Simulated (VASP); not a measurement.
Set up this calculation in VASP 6.6.1, as the native input.

```yaml
Task: relaxation of shape and atoms at fixed volume
Functional: PBE
Potentials_or_basis: VASP PAW PBE potentials, release 64 (Ta_pv, N)
Cutoff: 600 eV
k_mesh: 18 × 18 × 14
Occupations: fermi-dirac, width 0.15 eV
Spin: no spin polarisation
Dipole_correction: no
Further_INCAR_settings: ALGO = Normal; EDIFF = 1e-07; IBRION = 2; EDIFFG = -0.001; NSW = 80; ISIF = 4
```

The structure of TaN lies in POSCAR:

```
TaN
1.0
    2.9700108956      0.0000000000      0.0000000000
   -1.4850054478      2.5721048851      0.0000000000
    0.0000000000      0.0000000000      2.9165420269
Ta N
1 1
Direct
    0.3333333333      0.6666666667      0.5000000000
    0.0000000000      0.0000000000      0.0000000000
```

The input as run:

INCAR

```
SYSTEM = TaN
  ALGO = Normal
  EDIFF = 1E-7
  EDIFFG = -0.001
  ENCUT = 600
  GGA = PE
  IBRION = 2
  ISIF = 4
  ISMEAR = -1
  LASPH = .TRUE.
  LCHARG = .FALSE.
  LREAL = .FALSE.
  LWAVE = .FALSE.
  NELM = 60
  NSW = 80
  PREC = Accurate
  SIGMA = 0.15
```

KPOINTS

```
k-points
0
G
  18 18 14
  0 0 0
```

Potentials or basis: VASP PAW PBE potentials, release 64 (Ta_pv, N).

Launch:

```sh
$ cat potpaw_PBE.64/Ta_pv/POTCAR potpaw_PBE.64/N/POTCAR > POTCAR
$ mpirun -np 1 vasp_std > vasp.out
```

Results of the run:

```json
{"Energy gained by relaxing": "0.0 meV/atom", "Ionic steps": "3", "Pressure after relaxing": "-5.9 GPa", "Band gap on the k mesh": "zero (bands 8 and 9 overlap by 0.29 eV)"}
```

Caveat: spin-orbit coupling is left out, which moves the levels of the heavy elements.

It took 3 min on 1 thread of AMD EPYC 7R43 64-Core Processor (Zen 3) (shared host), peak memory 0.19 GiB.
